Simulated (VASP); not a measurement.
Wanted: the native input for a VASP 6.6.1 run.

| Item | Value |
| --- | --- |
| Task | single point |
| Functional | revPBE |
| Potentials or basis | VASP PAW PBE potentials, release 64 (Sc_sv) |
| Cutoff | 520 eV |
| k mesh | 9 × 9 × 13 |
| Occupations | fermi-dirac, width 0.1 eV |
| Spin | no spin polarisation |
| Dipole correction | no |
| Further INCAR settings | ALGO = Normal; EDIFF = 1e-06; NBANDS = 24 |

The structure of Sc lies in POSCAR:

```
Sc
1.0
    5.1953879283      0.0000000000      0.0000000000
   -2.5976939642      4.4993379285      0.0000000000
    0.0000000000      0.0000000000      3.2454709285
Sc
3
Direct
    0.0000000000      0.0000000000      0.0000000000
    0.3333333333      0.6666666667      0.5000000000
    0.6666666667      0.3333333333      0.5000000000
```

This isn't the form of Sc at room conditions, which is hcp.

The input as run:

INCAR

```
SYSTEM = Sc
  PREC = Accurate
  ENCUT = 520
  EDIFF = 1E-6
  ISMEAR = -1
  SIGMA = 0.1
  LREAL = .FALSE.
  LASPH = .TRUE.
  NELM = 80
  ALGO = Normal
  ISIF = 2
  LWAVE = .FALSE.
  LCHARG = .TRUE.
  GGA = RE
  LELF = .TRUE.
  LVHAR = .TRUE.
  NBANDS = 24
```

KPOINTS

```
Automatic mesh
0
G
  9 9 13
  0 0 0
```

Potentials or basis: VASP PAW PBE potentials, release 64 (Sc_sv).

Launch:

```bash
$ cat potpaw_PBE.64/Sc_sv/POTCAR > POTCAR
$ mpirun -np 1 vasp_std > vasp.out
```

Results of the run:

```json
{
 "Pressure": "0.0 GPa",
 "Band gap on the k mesh": "zero (an odd number of electrons rules out a gap without spin polarisation)"
}
```

Caveat: the PAW data sets were made with another functional, which shifts forces and pressure a little.

Wall time 2.7 min on 1 thread of Intel(R) Xeon(R) Platinum 8259CL CPU @ 2.50GHz (Skylake/Cascade Lake), with other jobs on the host, peak memory 0.26 GiB.
